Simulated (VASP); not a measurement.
NbW2, 3 atoms in the cell. It takes space group P6/mmm (No. 191, hexagonal). Conventional cell: a = 4.803 Å, b = 4.803 Å, c = 2.586 Å, α = 90.00°, β = 90.00°, γ = 120.00°. Nb (site symmetry 6/mmm) has 2 Nb at 2.59 Å and 12 W at 3.06 Å within 3.4 Å. W (site symmetry -6m2) has 5 W at 2.59 to 2.77 Å and 6 Nb at 3.06 Å within 3.4 Å. 

```yaml
Program: VASP 6.6.1
Task: single point
Functional: PBE
Potentials_or_basis: VASP PAW PBE potentials, release 64 (Nb_sv, W_sv)
Cutoff: 500 eV
k_mesh: 6 × 6 × 6
Occupations: gaussian, width 0.1 eV
Spin: no spin polarisation
Dipole_correction: no
Further_INCAR_settings: ALGO = Normal; EDIFF = 1e-06; NBANDS = 28
```

Potentials or basis: VASP PAW PBE potentials, release 64 (Nb_sv, W_sv).

Run with:

```console
$ cat potpaw_PBE.64/Nb_sv/POTCAR potpaw_PBE.64/W_sv/POTCAR > POTCAR
$ mpirun -np 1 vasp_std > vasp.out
```

Hardware: 1 thread of Intel Xeon 8481C, on a shared host.

Problem. How long does it take, and how much memory?

Solution. Wall time 34 s on 1 thread of Intel Xeon 8481C (shared host), peak memory 0.19 GiB. Counts: scf iterations 13, k points 28.
